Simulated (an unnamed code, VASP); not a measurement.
**Two plane-wave programs on Hf2H**

The input INCAR:

```
  ALGO = Normal
  EDIFF = 1E-6
  EDIFFG = -0.01
  ENCUT = 600
  GGA = PE
  IBRION = 2
  ISIF = 3
  ISMEAR = 0
  LASPH = True
  LCHARG = False
  LREAL = False
  LWAVE = False
  NELM = 100
  NSW = 100
  PREC = Accurate
  SIGMA = 0.1
```

File KPOINTS:

```
k-points
0
Gamma
  12 12 12
```

POSCAR

```
Hf2H
1.0
    2.4710965983      1.4266882862      2.3024658425
   -2.4710965983      1.4266882862      2.3024658425
    0.0000000000     -2.8533765724      2.3024658425
Hf H
2 1
Direct
    0.7704916604      0.7704916604      0.7704916604
    0.2295083396      0.2295083396      0.2295083396
    0.5000000000      0.5000000000      0.5000000000
```

Input for the unnamed code:

```yaml
crystal:
  lattice:
    - [2.4710965983, 1.4266882862, 2.3024658425]
    - [-2.4710965983, 1.4266882862, 2.3024658425]
    - [0.0, -2.8533765724, 2.3024658425]
  atoms:
    - { symbol: Hf, position: [0.7704916604, 0.7704916604, 0.7704916604] }
    - { symbol: Hf, position: [0.2295083396, 0.2295083396, 0.2295083396] }
    - { symbol: H, position: [0.5, 0.5, 0.5] }
basis:
  ecutwfc: 420
kpoints:
  mp_grid: { grid: [12, 12, 12] }
hamiltonian:
  xc: pbe
scf:
  occupations: { method: gaussian, width: 0.1 }
output:
  forces: true
  stress: true
  eigenvalues: true
relax:
  adjacent_minimum: "off"
  f_tol: 0.01
  max_steps: 80
  cell: { stress_tol: 0.05 }
```

Alike in both runs: task relaxation of cell and atoms; functional PBE; k mesh 12 × 12 × 12; occupations gaussian, width 0.1 eV; no spin polarisation.

```csv
,VASP,unnamed code
version,VASP 6.6.1,unnamed code
potentials or method,"VASP PAW PBE potentials, release 64 (Hf_pv, H)","scalar-relativistic, plane waves, PAW"
plane-wave cutoff (eV),600,420
valence electrons in the cell,21,53
```

|  | VASP | unnamed code | unnamed code less VASP |
| --- | --- | --- | --- |
| gap on the k mesh at the Fermi level, each at its own relaxed structure (eV) | none | none | - |
| relaxed volume (Å³/atom) | 16.27 | 16.34 | +0.071 |
| relaxed length of the cell vector where the two differ most in proportion (Å) | 3.667 | 3.672 | +0.0046 |

A gap of «none» marks a metal or a gap that the smearing closes. VASP's potentials hold 21 valence electrons a cell and the unnamed code's 53, so a difference there can come from the potentials and not from the codes.

Neither program's run includes spin-orbit coupling.

How long it took:

- unnamed code: 140 s of wall time on 1 thread of an Arm Neoverse V1, started by `dft run input.yaml --threads 1 --pin off --max-ram 2560MiB --backend cpu --events-out ev --progress --plain --runs-dir out`.

Each time is that of a single run on a shared host, so it is rough. The unnamed code's time covers its whole relaxation, of 7 steps. The unnamed code was a development build.
